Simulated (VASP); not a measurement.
Here is a VASP 6.6.1 calculation.

Contents of INCAR:

```
ALGO = Normal
EDIFF = 1E-6
ENCUT = 520
GGA = PS
ISIF = 2
ISMEAR = 0
LASPH = True
LCHARG = False
LREAL = False
LWAVE = False
NBANDS = 42
NELM = 60
PREC = Accurate
SIGMA = 0.1
```

File KPOINTS:

```
k-points
0
Gamma
  6 4 4
```

File POSCAR:

```
TiSi
1.0
    3.6180000000      0.0000000000      0.0000000000
    0.0000000000      6.4920000000      0.0000000000
    0.0000000000      0.0000000000      4.9730000000
Ti Si
4 4
Direct
    0.0000000000      0.5000000000      0.0000000000
    0.5000000000      0.5000000000      0.5000000000
    0.5000000000      0.0000000000      0.5000000000
    0.0000000000      0.0000000000      0.0000000000
    0.0000000000      0.7660000000      0.6250000000
    0.0000000000      0.2340000000      0.6250000000
    0.5000000000      0.2880000000      0.0780000000
    0.5000000000      0.7120000000      0.0780000000
```

Potentials or basis: VASP PAW PBE potentials, release 64 (Ti_sv, Si).

Run with:

```console
$ cat potpaw_PBE.64/Ti_sv/POTCAR potpaw_PBE.64/Si/POTCAR > POTCAR
$ mpirun -np 1 vasp_std > vasp.out
```

Question: Predict the band gap on the k mesh.

Answer: Zero (band 32 reaches 9.95 eV, above the bottom of band 33 at 9.20 eV).

Question: Predict the pressure.

Answer: 13.0 GPa.

Stress tensor (GPa, compression positive):
```
14.29  0.00  0.00
 0.00 24.21  0.00
 0.00  0.00  0.65
```

Caveat: the PAW data sets were made with another functional, which shifts forces and pressure a little.

Time and hardware: the PBEsol single point behind this (8 atoms in its input) took 95 s on one MPI rank of Intel Xeon 6975P-C (Granite Rapids). The host was shared with other jobs.
